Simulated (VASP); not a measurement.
A run of VASP 6.6.1:

File POSCAR:

```
MgZn2O3
1.0
    3.0526000000      0.0000000000      0.0000000000
   -1.5263000000      2.6436300000      0.0000000000
    0.0000000000      0.0000000000      7.4520400000
Mg Zn O
1 2 3
Direct
    0.0911203920      0.0711695661      0.0216595724
    0.3647558953      0.6902894883      0.6561475784
    0.6306052505      0.3112530876      0.3502724086
    0.2606876324      0.6778104349      0.1791173960
    0.5783742090      0.2295014809      0.8378937848
    0.0812001275      0.1426315332      0.5016598140
```

Contents of INCAR.step1:

```
  PREC = Accurate
  ENCUT = 520
  ISMEAR = -1
  SIGMA = 0.15
  LREAL = F
  LASPH = T
  NELM = 80
  NBANDS = 31
  GGA = PE
  ALGO = Normal
  EDIFF = 1E-4
  LWAVE = T
  LCHARG = F
```

INCAR.step2

```
  PREC = Accurate
  ENCUT = 520
  EDIFF = 1E-7
  ISMEAR = -1
  SIGMA = 0.15
  LREAL = F
  LASPH = T
  NELM = 80
  ALGO = Normal
  ISIF = 2
  LWAVE = F
  LCHARG = T
  METAGGA = R2SCAN
  LMIXTAU = T
  LELF = T
  LVHAR = T
  NBANDS = 31
  ISTART = 1
```

File KPOINTS:

```
Automatic mesh
0
Gamma
  3 3 1
```

Potentials or basis: VASP PAW PBE potentials, release 64 (Mg, Zn, O).

The run is started by

```console
$ cat potpaw_PBE.64/Mg/POTCAR potpaw_PBE.64/Zn/POTCAR potpaw_PBE.64/O/POTCAR > POTCAR
$ cp INCAR.step1 INCAR
$ mpirun -np 1 vasp_std > vasp.out
$ cp INCAR.step2 INCAR
$ mpirun -np 1 vasp_std > vasp.out
```

Hardware: 1 thread of AMD EPYC 7R13, on a shared host.

Estimate the wall time of this run.

Wall time 2.8 min on 1 thread of AMD EPYC 7R13, on a shared host, peak memory 0.15 GiB. Counts: k points 5.
